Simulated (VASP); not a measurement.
Write the native input for VASP 6.6.1 that does the following.

- Task: single point
- Functional: r2SCAN
- Potentials or basis: VASP PAW PBE potentials, release 64 (Ti_sv, Te)
- Cutoff: 550 eV
- k mesh: 7 × 7 × 7
- Occupations: fermi-dirac, width 0.05 eV
- Spin: no spin polarisation
- Hubbard terms: Ti d U = 1.0 eV
- Dipole correction: no
- Further INCAR settings: ALGO = Normal; EDIFF = 1e-06; NBANDS = 16

The system is TiTe.

```
Ti Te
1.0
     0.00000    3.31060    3.31060
     3.31060    0.00000    3.31060
     3.31060    3.31060    0.00000
Ti Te
1 1
Direct
  0.00000 0.00000 0.00000
  0.25000 0.25000 0.25000
```

These files were run (other wordings do the same):

POSCAR

```
TiTe
1.0
    0.0000000000      3.3105989600      3.3105989600
    3.3105989600      0.0000000000      3.3105989600
    3.3105989600      3.3105989600      0.0000000000
Ti Te
1 1
Direct
    0.0000000000      0.0000000000      0.0000000000
    0.2500000000      0.2500000000      0.2500000000
```

INCAR.step1

```
SYSTEM = TiTe
PREC = Accurate
ENCUT = 550
ISMEAR = -1
SIGMA = 0.05
LREAL = .False.
LASPH = .True.
NELM = 200
LMAXMIX = 4
LDAU = .True.
LDAUTYPE = 2
LDAUL = 2 -1
LDAUU = 1 0
LDAUJ = 0 0
NBANDS = 16
GGA = PE
ALGO = Normal
EDIFF = 1E-5
LWAVE = .True.
LCHARG = .False.
GGA_COMPAT = .False.
```

INCAR.step2

```
SYSTEM = TiTe
PREC = Accurate
ENCUT = 550
EDIFF = 1E-6
ISMEAR = -1
SIGMA = 0.05
LREAL = .False.
LASPH = .True.
NELM = 200
ALGO = Normal
ISIF = 2
LWAVE = .False.
LCHARG = .False.
LMAXMIX = 4
LDAU = .True.
LDAUTYPE = 2
LDAUL = 2 -1
LDAUU = 1 0
LDAUJ = 0 0
LDAUPRINT = 1
METAGGA = R2SCAN
LMIXTAU = .True.
NBANDS = 16
ISTART = 1
GGA_COMPAT = .False.
```

KPOINTS

```
Automatic mesh
0
Gamma
  7 7 7
  0 0 0
```

Potentials or basis: VASP PAW PBE potentials, release 64 (Ti_sv, Te).

Launch:

```bash
$ cat potpaw_PBE.64/Ti_sv/POTCAR potpaw_PBE.64/Te/POTCAR > POTCAR
$ cp INCAR.step1 INCAR
$ mpirun -np 1 vasp_std > vasp.out
$ cp INCAR.step2 INCAR
$ mpirun -np 1 vasp_std > vasp.out
```

It gave:

```yaml
Pressure: -6.9 GPa
Band_gap_on_the_k_mesh: zero (bands 9 and 10 overlap by 0.27 eV)
```

Caveat: the cell stands under tension; the PAW data sets were made with another functional, which shifts forces and pressure a little; spin-orbit coupling is left out, which moves the levels of the heavy elements; U without spin polarisation on a metal has little footing; the U is typed as a test and isn't derived for this compound.

Wall time 64 s on 1 thread of Intel Xeon 8481C (shared host), peak memory 0.22 GiB.
